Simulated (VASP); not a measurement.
# Si in VASP: a series of runs, part 2 of 2

VASP 6.6.1. The steps go on from the part before.

## Step 3: Single point, r2SCAN

Contents of POSCAR:

```
Si
1.0
    0.0000000000      2.7220852550      2.7220852550
    2.7220852550      0.0000000000      2.7220852550
    2.7220852550      2.7220852550      0.0000000000
Si
2
Direct
    0.2500000000      0.2500000000      0.2500000000
    0.0000000000      0.0000000000      0.0000000000
```

Contents of INCAR.step1:

```
SYSTEM = Si
PREC = Accurate ; ENCUT = 550
ISMEAR = 0 ; SIGMA = 0.01
LREAL = .False. ; LASPH = .True.
NELM = 120 ; NBANDS = 11
GGA = PE ; ALGO = Normal
EDIFF = 1E-5 ; LWAVE = .True.
LCHARG = .False. ; GGA_COMPAT = .False.
```

Contents of INCAR.step2:

```
SYSTEM = Si
PREC = Accurate ; ENCUT = 550
EDIFF = 1E-6 ; ISMEAR = 0
SIGMA = 0.01 ; LREAL = .False.
LASPH = .True. ; NELM = 120
ALGO = Normal ; ISIF = 2
LWAVE = .False. ; LCHARG = .True.
METAGGA = R2SCAN ; LMIXTAU = .True.
LELF = .True. ; LVHAR = .True.
NBANDS = 11 ; ISTART = 1
GGA_COMPAT = .False.
```

Contents of KPOINTS:

```
regular mesh
0
Gamma
  8 8 8
  0 0 0
```

Potentials or basis: VASP PAW PBE potentials, release 64 (Si).

Launch:

```sh
$ cat potpaw_PBE.64/Si/POTCAR > POTCAR
$ cp INCAR.step1 INCAR
$ mpirun -np 1 vasp_std > vasp.out
$ cp INCAR.step2 INCAR
$ mpirun -np 1 vasp_std > vasp.out
```

OUTCAR:

```text
SYSTEM = Si
   PREC = Accurate
   ENCUT = 550
   EDIFF = 1E-6
   ISMEAR = 0
   LREAL = .False.
   LASPH = .True.
   NELM = 120
   ISIF = 2
   METAGGA = R2SCAN
   ISTART = 1

 ion  position               nearest neighbor table
   1  0.250  0.250  0.250-   2 2.36   2 2.36   2 2.36   2 2.36
   2  0.000  0.000  0.000-   1 2.36   1 2.36   1 2.36   1 2.36

  LATTYP: Found a face centered cubic cell.
 ALAT       =     5.4441705100

  Lattice vectors:

 A1 = (   0.0000000000,   2.7220852550,   2.7220852550)
 A2 = (   2.7220852550,   0.0000000000,   2.7220852550)
 A3 = (   2.7220852550,   2.7220852550,   0.0000000000)

Analysis of symmetry for initial positions (statically):
=====================================================================
 Subroutine PRICEL returns:
 Original cell was already a primitive cell.

 Routine SETGRP: Setting up the symmetry group for a
 face centered cubic supercell.

 Subroutine GETGRP returns: Found 48 space group operations
 (whereof 24 operations were pure point group operations)
 out of a pool of 48 trial point group operations.

The static configuration has the point symmetry T_d .
 The point group associated with its full space group is O_h .

Analysis of symmetry for dynamics (positions and initial velocities):
=====================================================================
 Subroutine PRICEL returns:
 Original cell was already a primitive cell.

 Routine SETGRP: Setting up the symmetry group for a
 face centered cubic supercell.

 Subroutine GETGRP returns: Found 48 space group operations
 (whereof 24 operations were pure point group operations)
 out of a pool of 48 trial point group operations.

The dynamic configuration has the point symmetry T_d .
 The point group associated with its full space group is O_h .

 Subroutine INISYM returns: Found 48 space group operations
 (whereof 24 operations are pure point group operations),
 and found     1 'primitive' translations

[... 122 lines left out ...]
   IVDW    =     0    specifies the selected vdW correction
   LEPSILON=     F    determine dielectric tensor
   LRPA    =     F    only Hartree local field effects (RPA)
 non-spin polarized calculation
 Gauss-broadening in eV      SIGMA  =   0.01
  energy-cutoff  :      550.00
  volume of cell :       40.34
 maximum number of plane-waves:      1243
 NGX is ok and might be reduce to    30

 number of electron       8.0000001 magnetization

 Free energy of the ion-electron system (eV)
  ---------------------------------------------------
  ext. energy  EPLUGINS =         0.00000000
  ---------------------------------------------------
  free energy    TOTEN  =       -17.54695930 eV

  energy without entropy =      -17.54695930  energy(sigma->0) =      -17.54695930

 E-fermi :   5.7298     XC(G=0):  -9.8248

 val. band max:        5.6634859473   @ k =   0.0000   0.0000   0.0000
 cond. band min:       6.4891245100   @ k =   0.3750   0.3750   0.0000
 fundamental gap:      0.8256385627
 Fermi energy:         5.7298101247

 k-point     1 :       0.0000    0.0000    0.0000
  band No.  band energies     occupation
      1      -6.8099      2.00000
      2       5.6635      2.00000
      3       5.6635      2.00000
      4       5.6635      2.00000
      5       8.4183      0.00000
      6       8.4183      0.00000
      7       8.4183      0.00000
      8       9.5613      0.00000
      9      13.7860      0.00000
     10      13.7860      0.00000
     11      14.3316      0.00000
[... 309 lines left out ...]
 k-point    24 :      -0.3750    0.2500    0.1250
  band No.  band energies     occupation
      1      -3.8111      2.00000
      2      -1.3824      2.00000
      3       2.0963      2.00000
      4       3.4102      2.00000
      5       9.0406      0.00000
      6       9.0755      0.00000
      7      11.9815      0.00000
      8      13.2534      0.00000
      9      13.5722      0.00000
     10      16.8933      0.00000
     11      18.0909      0.00000

 [... further k-points ...]

------------------------ aborting loop because EDIFF is reached ----------------------------------------

  FORCE on cell =-STRESS in cart. coord.  units (eV):
  Direction    XX          YY          ZZ          XY          YZ          ZX
  --------------------------------------------------------------------------------------
  -------------------------------------------------------------------------------------
  Total       -0.0572202     -0.0572202     -0.0572202      0.0000000      0.0000000      0.0000000
  in kB       -2.2726094     -2.2726094     -2.2726094      0.0000000      0.0000000      0.0000000
  external PRESSURE =      -2.2726094 kB  Pullay stress =       0.0000000 kB

 VOLUME and BASIS-vectors are now :
 -----------------------------------------------------------------------------
  energy-cutoff  :      550.00
  volume of cell :       40.34
      direct lattice vectors                 reciprocal lattice vectors
     0.000000000  2.722085255  2.722085255    -0.183682711  0.183682711  0.183682711
     2.722085255  0.000000000  2.722085255     0.183682711 -0.183682711  0.183682711
     2.722085255  2.722085255  0.000000000     0.183682711  0.183682711 -0.183682711

 POSITION                                       TOTAL-FORCE (eV/Angst)
 -----------------------------------------------------------------------------------
      1.36104      1.36104      1.36104         0.000000     -0.000000      0.000000
      0.00000      0.00000      0.00000        -0.000000      0.000000      0.000000
 -----------------------------------------------------------------------------------
    total drift:                               -0.000000     -0.000000     -0.000000

  FREE ENERGIE OF THE ION-ELECTRON SYSTEM (eV)
  ---------------------------------------------------
  free  energy   TOTEN  =       -17.5469592963 eV

  energy  without entropy=      -17.5469592963  energy(sigma->0) =      -17.54695930
```

OSZICAR.step1:

```text
N       E                     dE             d eps       ncg     rms          rms(c)
DAV:   1     0.793182094875E+01    0.79318E+01   -0.34462E+03   638   0.602E+02
DAV:   2    -0.103139733704E+02   -0.18246E+02   -0.16929E+02   841   0.846E+01
DAV:   3    -0.110148296200E+02   -0.70086E+00   -0.69841E+00   809   0.139E+01
DAV:   4    -0.110204785361E+02   -0.56489E-02   -0.56483E-02   744   0.158E+00
DAV:   5    -0.110205343814E+02   -0.55845E-04   -0.55845E-04   784   0.150E-01    0.484E+00
DAV:   6    -0.108984874796E+02    0.12205E+00   -0.69584E-02   713   0.108E+00    0.295E+00
DAV:   7    -0.108424866052E+02    0.56001E-01   -0.13435E-01   716   0.162E+00    0.178E-01
DAV:   8    -0.108437577161E+02   -0.12711E-02   -0.58754E-03   740   0.414E-01    0.802E-02
DAV:   9    -0.108439681606E+02   -0.21044E-03   -0.20293E-04   783   0.871E-02    0.591E-02
DAV:  10    -0.108439926440E+02   -0.24483E-04   -0.20872E-05   764   0.265E-02    0.527E-03
DAV:  11    -0.108439932909E+02   -0.64687E-06   -0.20094E-06   458   0.750E-03
   1 F= -.10843993E+02 E0= -.10843993E+02  d E =-.617972E-71
```

Run time: 51 s. Hardware: 1 thread of AMD EPYC (Zen 3), shared host; peak memory 0.13 GiB.

Results:

* Free energy: -17.5470 eV
* Pressure: -0.2 GPa
* Band gap on the k mesh: 0.83 eV (least direct gap 2.75 eV)

Caveat: the PAW data sets were made with another functional, which shifts forces and pressure a little.
